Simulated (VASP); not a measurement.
The system is InAg2F5.

```
In Ag F
1.0
     4.48482    0.00000    0.00000
    -2.24241    3.88397    0.00000
     0.00000    0.00000    7.63260
In Ag F
1 2 5
Direct
  0.00000 0.00000 0.50000
  0.33333 0.66667 0.00000
  0.66667 0.33333 0.00000
  0.33333 0.66667 0.77297
  0.66667 0.33333 0.77297
  0.66667 0.33333 0.22703
  0.33333 0.66667 0.22703
  0.00000 0.00000 0.00000
```

The cell was generated, and may not be a known phase.

```yaml
Program: VASP 6.6.1
Task: relaxation of cell and atoms
Functional: PBE
Potentials_or_basis: VASP PAW PBE potentials, release 64 (In_d, Ag, F)
Cutoff: 600 eV
k_mesh: 6 × 6 × 2
Occupations: gaussian, width 0.1 eV
Spin: no spin polarisation
```

At the start: pressure 22.1 GPa; volume 16.62 Å³/atom.

Question: Where does the relaxation end?

Answer: Over 36 steps the energy falls by 483.4 meV/atom and the volume is 14.52 Å³/atom (-12.6 %); space group P6/mmm (No. 191, to 0.1 Å) before and after.

The path:
```csv
step,energy change (eV),largest force (eV/Å),pressure (GPa),volume (Å³)
1,0.0000,6.9891,22.08,132.95
2,1.2451,0.5685,-6.93,179.65
3,0.1838,0.8842,-6.10,169.15
4,-0.7505,1.1074,-5.41,160.87
5,-2.2258,0.5310,-1.35,146.66
6,-2.3061,1.1868,4.78,139.75
7,-2.3795,0.1718,1.30,142.98
8,-2.3837,0.3289,1.87,142.38
9,-2.3836,0.3823,2.05,142.19
10,-2.5638,0.4283,0.69,146.45
11,-2.6805,0.5227,-0.61,152.68
12,-2.6877,0.5502,-0.88,154.33
13,-2.7599,0.2659,-1.85,153.29
14,-2.8749,0.1999,-4.00,150.50
15,-3.0054,0.5183,-7.18,144.87
16,-3.0220,0.5137,-7.20,144.47
17,-3.0719,0.5017,-7.29,143.29
18,-3.1716,0.4847,-7.37,140.94
19,-3.3542,0.5229,-7.38,136.26
20,-3.3992,1.3611,-5.72,127.03
21,-3.4611,0.6457,-7.00,132.78
22,-3.4836,0.8420,-6.68,130.47
23,-3.5580,0.7273,-6.16,129.33
24,-3.7276,0.3470,-4.24,125.96
25,-3.7777,0.6030,1.28,119.38
26,-3.8101,0.1561,-1.37,122.11
27,-3.8106,0.1998,-1.10,121.82
28,-3.8200,0.1861,-1.09,121.32
29,-3.8430,0.1493,-0.86,119.81
30,-3.8642,0.0731,-0.20,116.82
31,-3.8643,0.0686,-0.16,116.66
32,-3.8657,0.0594,-0.01,116.39
33,-3.8665,0.0503,0.11,116.14
34,-3.8664,0.0300,0.40,115.64
35,-3.8668,0.0418,0.24,115.91
36,-3.8671,0.0109,-0.05,116.15
```

Final structure:
```yaml
crystal:
  lattice:
    - [4.55243, 0.00000, 0.00000]
    - [-2.27621, 3.94252, 0.00000]
    - [0.00000, 0.00000, 6.47129]
  atoms:
    - { symbol: In, position: [0.00000, 0.00000, 0.50000] }
    - { symbol: Ag, position: [0.33333, 0.66667, 0.00000] }
    - { symbol: Ag, position: [0.66667, 0.33333, 0.00000] }
    - { symbol: F, position: [0.33333, 0.66667, 0.68311] }
    - { symbol: F, position: [0.66667, 0.33333, 0.68311] }
    - { symbol: F, position: [0.66667, 0.33333, 0.31689] }
    - { symbol: F, position: [0.33333, 0.66667, 0.31689] }
    - { symbol: F, position: [0.00000, 0.00000, 0.00000] }
```

Caveat: the k points lie up to 0.49 Å⁻¹ apart in the final cell; a cell axis changed by over 15 % at a fixed basis, so the end point is rough.

The PBE cell relaxation behind this (8 atoms in its input) took 60 min of wall time on one MPI rank of Intel Xeon 6975P-C (Granite Rapids). Command: `mpirun -np 1 vasp_std > vasp.out`. The host was shared, so the time is rough.
